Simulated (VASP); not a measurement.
# Bi (Fm-3m) in VASP: single point with r2SCAN

Aim: the single point of Bi with r2SCAN.

All numbers are computed with VASP 6.6.1; they aren't measurements. Logs are shortened: lines on timing, memory, paths and dates and some standing lists are left out, and cuts for length are marked.

### 1 The cell of the first run

The structure is cubic, space group Fm-3m (No. 225). The conventional cell has a = 5.070 Å, b = 5.070 Å, c = 5.070 Å, α = 90.00°, β = 90.00°, γ = 90.00°. Bi (site symmetry m-3m) has 12 Bi at 3.58 Å within 4.7 Å.

This isn't the form of Bi at room conditions, which is rhombohedral.

### 2 Single point, r2SCAN

File POSCAR:

```
Bi
1.0
    0.0000000000      2.5348230000      2.5348230000
    2.5348230000      0.0000000000      2.5348230000
    2.5348230000      2.5348230000      0.0000000000
Bi
1
Direct
    0.0000000000      0.0000000000      0.0000000000
```

File INCAR.step1:

```
ALGO = Normal
EDIFF = 1E-5
ENCUT = 550
GGA = PE
GGA_COMPAT = F
ISMEAR = 0
LASPH = T
LCHARG = F
LREAL = F
LWAVE = T
NBANDS = 14
NELM = 120
PREC = Accurate
SIGMA = 0.1888
```

File INCAR.step2:

```
ALGO = Normal
EDIFF = 1E-6
ENCUT = 550
GGA_COMPAT = F
ISIF = 2
ISMEAR = 0
ISTART = 1
LASPH = T
LCHARG = F
LMIXTAU = T
LREAL = F
LWAVE = F
METAGGA = R2SCAN
NBANDS = 14
NELM = 120
PREC = Accurate
SIGMA = 0.1888
```

File KPOINTS:

```
k-points
0
Gamma
  11 11 11
```

Potentials or basis: VASP PAW PBE potentials, release 64 (Bi_d).

The run is started by

```bash
$ cat potpaw_PBE.64/Bi_d/POTCAR > POTCAR
$ cp INCAR.step1 INCAR
$ mpirun -np 1 vasp_std > vasp.out
$ cp INCAR.step2 INCAR
$ mpirun -np 1 vasp_std > vasp.out
```

OUTCAR:

```text
EDIFF = 1E-6
   ENCUT = 550
   ISIF = 2
   ISMEAR = 0
   ISTART = 1
   LASPH = T
   LREAL = F
   METAGGA = R2SCAN
   NELM = 120
   PREC = Accurate

 ion  position               nearest neighbor table
   1  0.000  0.000  0.000-

  LATTYP: Found a face centered cubic cell.
 ALAT       =     5.0696460000

  Lattice vectors:

 A1 = (   0.0000000000,   2.5348230000,   2.5348230000)
 A2 = (   2.5348230000,   0.0000000000,   2.5348230000)
 A3 = (   2.5348230000,   2.5348230000,   0.0000000000)

Analysis of symmetry for initial positions (statically):
=====================================================================
 Subroutine PRICEL returns:
 Original cell was already a primitive cell.

 Routine SETGRP: Setting up the symmetry group for a
 face centered cubic supercell.

 Subroutine GETGRP returns: Found 48 space group operations
 (whereof 48 operations were pure point group operations)
 out of a pool of 48 trial point group operations.

The static configuration has the point symmetry O_h .

Analysis of symmetry for dynamics (positions and initial velocities):
=====================================================================
 Subroutine PRICEL returns:
 Original cell was already a primitive cell.

 Routine SETGRP: Setting up the symmetry group for a
 face centered cubic supercell.

 Subroutine GETGRP returns: Found 48 space group operations
 (whereof 48 operations were pure point group operations)
 out of a pool of 48 trial point group operations.

The dynamic configuration has the point symmetry O_h .

 Subroutine INISYM returns: Found 48 space group operations
 (whereof 48 operations are pure point group operations),
 and found     1 'primitive' translations

----------------------------------------------------------------------------------------

                                     Primitive cell

  volume of cell :      32.5741

  direct lattice vectors                    reciprocal lattice vectors
     0.000000000  2.534823000  2.534823000    -0.197252431  0.197252431  0.197252431
     2.534823000  0.000000000  2.534823000     0.197252431 -0.197252431  0.197252431
     2.534823000  2.534823000  0.000000000     0.197252431  0.197252431 -0.197252431

  length of vectors
     3.584781065  3.584781065  3.584781065     0.341651233  0.341651233  0.341651233

  position of ions in fractional coordinates (direct lattice)
     0.000000000  0.000000000  0.000000000

  ion indices of the primitive-cell ions
   primitive index   ion index
                 1           1

----------------------------------------------------------------------------------------

 KPOINTS: k-points

Automatic generation of k-mesh.
 Grid dimensions read from file:
 generate k-points for:   11   11   11

 Generating k-lattice:

  Cartesian coordinates                     Fractional coordinates (reciprocal lattice)
    -0.017932039  0.017932039  0.017932039     0.090909091  0.000000000  0.000000000
     0.017932039 -0.017932039  0.017932039     0.000000000  0.090909091  0.000000000
     0.017932039  0.017932039 -0.017932039     0.000000000  0.000000000  0.090909091

  Length of vectors
     0.031059203  0.031059203  0.031059203

  Shift w.r.t. Gamma in fractional coordinates (k-lattice)
     0.000000000  0.000000000  0.000000000

 Subroutine IBZKPT returns following result:
 ===========================================

 Found     56 irreducible k-points:

 Following reciprocal coordinates:
            Coordinates               Weight
  0.000000  0.000000  0.000000      1.000000
  0.090909  0.000000  0.000000      8.000000
  0.181818  0.000000  0.000000      8.000000
  0.272727  0.000000  0.000000      8.000000
  0.363636  0.000000  0.000000      8.000000
  0.454545  0.000000  0.000000      8.000000
[... 16 lines left out ...]
 -0.272727  0.181818  0.000000     24.000000
 -0.181818  0.181818  0.000000     12.000000
 [... further k-points ...]
   k-points           NKPTS =     56   k-points in BZ     NKDIM =     56   number of bands    NBANDS=     14
   number of dos      NEDOS =    301   number of ions     NIONS =      1
   total plane-waves  NPLWV =  21952
   dimension x,y,z NGX =    28 NGY =   28 NGZ =   28
   dimension x,y,z NGXF=    56 NGYF=   56 NGZF=   56
   ions per type =               1
   NGX,Y,Z   is equivalent  to a cutoff of  12.99, 12.99, 12.99 a.u.
   NGXF,Y,Z  is equivalent  to a cutoff of  25.97, 25.97, 25.97 a.u.
 SYSTEM =  unknown system
   PREC   = accura    normal or accurate (medium, high low for compatibility)
   ISTART =      1    job   : 0-new  1-cont  2-samecut
   ICHARG =      0    charge: 1-file 2-atom 10-const
   ISPIN  =      1    spin polarized calculation?
   LNONCOLLINEAR =      F non collinear calculations
   LSORBIT =      F    spin-orbit coupling
   LASPH  =      T    aspherical Exc in radial PAW
   ENCUT  =  550.0 eV  40.42 Ry    6.36 a.u.   6.85  6.85  6.85*2*pi/ulx,y,z
   NELM   =    120;   NELMIN=  2; NELMDL=  0     # of ELM steps
   EDIFF  = 0.1E-05   stopping-criterion for ELM
   LREAL  =      F    real-space projection
   EDIFFG = 0.1E-04   stopping-criterion for IOM
   NSW    =      0    number of steps for IOM
   IBRION =     -1    ionic relax: 0-MD 1-quasi-New 2-CG
   NFREE  =      0    steps in history (QN), initial steepest desc. (CG)
   ISIF   =      2    stress and relaxation
   ISYM   =      2    0-nonsym 1-usesym 2-fastsym
   POTIM  = 0.5000    time-step for ionic-motion
   TEBEG  =    0.0;   TEEND  =   0.0 temperature during run
   PSTRESS=    0.0 pullay stress
   NELECT =      15.0000    total number of electrons
   NUPDOWN=      -1.0000    fix difference up-down
   EMIN   =  10.00;   EMAX   =-10.00  energy-range for DOS
   EFERMI =   0.00;   METHOD = LEGACY
   ISMEAR =     0;   SIGMA  =   0.19  broadening in eV -4-tet -1-fermi 0-gaus
   EFERMI_NEDOS =   21; number of points for ismear=-14 and -15
   IALGO  =     38    algorithm
   IMIX   =      4    mixing-type and parameters
     AMIX     =   0.40;   BMIX     =  1.00
     AMIX_MAG =   1.60;   BMIX_MAG =  1.00
  volume/ion in A,a.u.               =      32.57       219.82
  Fermi-wavevector in a.u.,A,eV,Ry     =   1.264196  2.388983 21.744703  1.598191
  Thomas-Fermi vector in A             =   2.397513
   LORBIT       =      0    0 simple, 1 ext, 2 COOP (PROOUT), +10 PAW based schemes
   METAGGA = R2SCAN    functional components
   LHFCALC =     F    Hartree Fock is set to
   AEXX    =    0.0000 exact exchange contribution
   IVDW    =     0    specifies the selected vdW correction
   LEPSILON=     F    determine dielectric tensor
   LRPA    =     F    only Hartree local field effects (RPA)
 non-spin polarized calculation
 Gauss-broadening in eV      SIGMA  =   0.19
  energy-cutoff  :      550.00
  volume of cell :       32.57
 maximum number of plane-waves:       967
   NGX = 13   NGY = 13   NGZ = 13

 number of electron      14.9999994 magnetization

 Free energy of the ion-electron system (eV)
  ---------------------------------------------------
  ext. energy  EPLUGINS =         0.00000000
  ---------------------------------------------------
  free energy    TOTEN  =       -58.18701042 eV

  energy without entropy =      -58.16866437  energy(sigma->0) =      -58.17783740

 E-fermi :   7.3871     XC(G=0): -10.8505

 val. band max:        7.3863485227   @ k =   0.4545   0.2727   0.0909
 cond. band min:       7.4023580075   @ k =  -0.3636   0.4545   0.0909
 fundamental gap:      0.0160094848
 Fermi energy:         7.3870994719

 k-point     1 :       0.0000    0.0000    0.0000
  band No.  band energies     occupation
      1     -16.4192      2.00000
      2     -16.4192      2.00000
      3     -16.4192      2.00000
      4     -16.3549      2.00000
      5     -16.3549      2.00000
      6      -6.5438      2.00000
      7      12.2290      0.00000
      8      12.2290      0.00000
      9      12.2290      0.00000
     10      16.6015      0.00000
     11      17.1584      0.00000
     12      18.4981      0.00000
     13      18.4981      0.00000
     14      18.4981      0.00000

 k-point     2 :       0.0909    0.0000    0.0000
  band No.  band energies     occupation
      1     -16.4182      2.00000
      2     -16.4134      2.00000
      3     -16.4134      2.00000
      4     -16.3546      2.00000
      5     -16.3546      2.00000
      6      -6.4012      2.00000
      7      10.7288      0.00000
      8      12.0640      0.00000
      9      12.0640      0.00000
     10      16.3344      0.00000
     11      17.6494      0.00000
     12      18.7907      0.00000
     13      18.7907      0.00000
     14      20.2062      0.00000

 k-point     3 :       0.1818    0.0000    0.0000
  band No.  band energies     occupation
      1     -16.4158      2.00000
      2     -16.4033      2.00000
      3     -16.4033      2.00000
      4     -16.3483      2.00000
      5     -16.3483      2.00000
      6      -5.9806      2.00000
      7       8.1602      0.00000
      8      11.6714      0.00000
      9      11.6714      0.00000
     10      15.6184      0.00000
     11      19.0989      0.00000
     12      19.0989      0.00000
     13      19.2587      0.00000
     14      19.5201      0.00000

 k-point     4 :       0.2727    0.0000    0.0000
  band No.  band energies     occupation
      1     -16.4132      2.00000
      2     -16.4025      2.00000
      3     -16.4025      2.00000
      4     -16.3275      2.00000
      5     -16.3275      2.00000
      6      -5.3147      2.00000
      7       5.6729      2.00000
      8      11.2320      0.00000
      9      11.2320      0.00000
     10      15.2043      0.00000
     11      18.2293      0.00000
     12      18.4359      0.00000
     13      18.4359      0.00000
     14      21.2885      0.00000

 k-point     5 :       0.3636    0.0000    0.0000
  band No.  band energies     occupation
      1     -16.4114      2.00000
      2     -16.4080      2.00000
      3     -16.4080      2.00000
      4     -16.3020      2.00000
      5     -16.3020      2.00000
      6      -4.5039      2.00000
      7       3.5937      2.00000
      8      10.8774      0.00000
      9      10.8774      0.00000
     10      15.0257      0.00000
     11      17.3285      0.00000
[... 276 lines left out ...]
 k-point    22 :      -0.3636    0.1818    0.0000
  band No.  band energies     occupation
      1     -16.4181      2.00000
      2     -16.3852      2.00000
      3     -16.3778      2.00000
      4     -16.3059      2.00000
      5     -16.3053      2.00000
      6      -3.6384      2.00000
      7       3.1524      2.00000
      8       7.2574      1.66886
      9      10.1968      0.00000
     10      14.6573      0.00000
     11      18.0020      0.00000
     12      18.9473      0.00000
     13      22.3528      0.00000
     14      22.3882      0.00000

 k-point    23 :      -0.2727    0.1818    0.0000
  band No.  band energies     occupation
      1     -16.4085      2.00000
      2     -16.3959      2.00000
      3     -16.3742      2.00000
      4     -16.3367      2.00000
      5     -16.3045      2.00000
      6      -4.3509      2.00000
      7       4.5797      2.00000
      8       7.3529      1.20190
      9      10.9085      0.00000
     10      15.4047      0.00000
     11      17.8748      0.00000
     12      18.8315      0.00000
     13      20.3018      0.00000
     14      20.6589      0.00000

 k-point    24 :      -0.1818    0.1818    0.0000
  band No.  band energies     occupation
      1     -16.4083      2.00000
      2     -16.4002      2.00000
      3     -16.3717      2.00000
      4     -16.3648      2.00000
      5     -16.3131      2.00000
      6      -5.0930      2.00000
      7       6.1995      2.00000
      8       8.1438      0.00000
      9      11.6097      0.00000
     10      16.4480      0.00000
     11      17.5480      0.00000
     12      18.8215      0.00000
     13      18.8239      0.00000
     14      19.5135      0.00000

 [... further k-points ...]

------------------------ aborting loop because EDIFF is reached ----------------------------------------

  FORCE on cell =-STRESS in cart. coord.  units (eV):
  Direction    XX          YY          ZZ          XY          YZ          ZX
  --------------------------------------------------------------------------------------
  -------------------------------------------------------------------------------------
  Total       -0.3778979     -0.3778979     -0.3778979     -0.0000000      0.0000000      0.0000000
  in kB      -18.5871237    -18.5871237    -18.5871237     -0.0000000      0.0000000      0.0000000
  external PRESSURE =     -18.5871237 kB  Pullay stress =       0.0000000 kB

 VOLUME and BASIS-vectors are now :
 -----------------------------------------------------------------------------
  energy-cutoff  :      550.00
  volume of cell :       32.57
      direct lattice vectors                 reciprocal lattice vectors
     0.000000000  2.534823000  2.534823000    -0.197252431  0.197252431  0.197252431
     2.534823000  0.000000000  2.534823000     0.197252431 -0.197252431  0.197252431
     2.534823000  2.534823000  0.000000000     0.197252431  0.197252431 -0.197252431

 POSITION                                       TOTAL-FORCE (eV/Angst)
 -----------------------------------------------------------------------------------
      0.00000      0.00000      0.00000        -0.000000      0.000000     -0.000000
 -----------------------------------------------------------------------------------
    total drift:                               -0.000000     -0.000000     -0.000000

  FREE ENERGIE OF THE ION-ELECTRON SYSTEM (eV)
  ---------------------------------------------------
  free  energy   TOTEN  =       -58.1870104171 eV

  energy  without entropy=      -58.1686643731  energy(sigma->0) =      -58.17783740
```

Wall time 85 s (1 thread of Intel Xeon 8481C, shared host); peak memory 0.18 GiB.

What came out:

```
Free energy            : -58.1870 eV
Pressure               : -1.9 GPa
Band gap on the k mesh : zero (an odd number of electrons rules out a gap without spin polarisation)
```

Caveat: the PAW data sets were made with another functional, which shifts forces and pressure a little; spin-orbit coupling is left out, which moves the levels of the heavy elements.
